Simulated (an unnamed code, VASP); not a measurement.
**Two plane-wave programs on Cd**

```
CELL_PARAMETERS angstrom
1.66744 0.96270 2.39556
-1.66744 0.96270 2.39556
0.00000 -1.92539 2.39556
ATOMIC_POSITIONS crystal
Cd 0.00000 0.00000 0.00000
```

Alike in both runs: functional PBE; k mesh 12 × 12 × 12; occupations gaussian, width 0.1 eV; no spin polarisation.

The unnamed code relaxed the structure, and its values are those at the end. VASP's run is a single point on that final structure, the one shown.

|  | VASP | unnamed code |
| --- | --- | --- |
| version | VASP 6.6.1 | unnamed code |
| potentials or method | VASP PAW PBE potentials, release 64 (Cd) | scalar-relativistic, plane waves, PAW |
| plane-wave cutoff (eV) | 520 | 420 |
| valence electrons in the cell | 12 | 20 |

The unnamed code gave:

| Item | Value |
| --- | --- |
| gap on the k mesh at the Fermi level (eV) | none |
| pressure (GPa) | 0.0 |

Q: What did VASP give for the same quantities?

A: gap on the k mesh at the Fermi level (eV): none; pressure (GPa): 0.2.

A gap of «none» marks a metal or a gap that the smearing closes. VASP's potentials hold 12 valence electrons a cell and the unnamed code's 20, so a difference there can come from the potentials and not from the codes.

Run times:

|  | unnamed code | VASP |
| --- | --- | --- |
| wall time | 7.9 s | not given |
| run on | 2 threads | 1 core |
| processor | Arm Neoverse V2 | Intel Xeon 6975P-C (Granite Rapids) |
| launch command | `dft run input.yaml --threads 2 --pin off --max-ram 5120MiB --backend cpu --events-out ev --progress --plain --runs-dir out` | `mpirun -np 1 vasp_std > vasp.out` |

Each time is that of a single run on a shared host, so it is rough. The unnamed code's time covers its whole relaxation, of 6 steps. The unnamed code was a development build. These times show the scale of the cost.
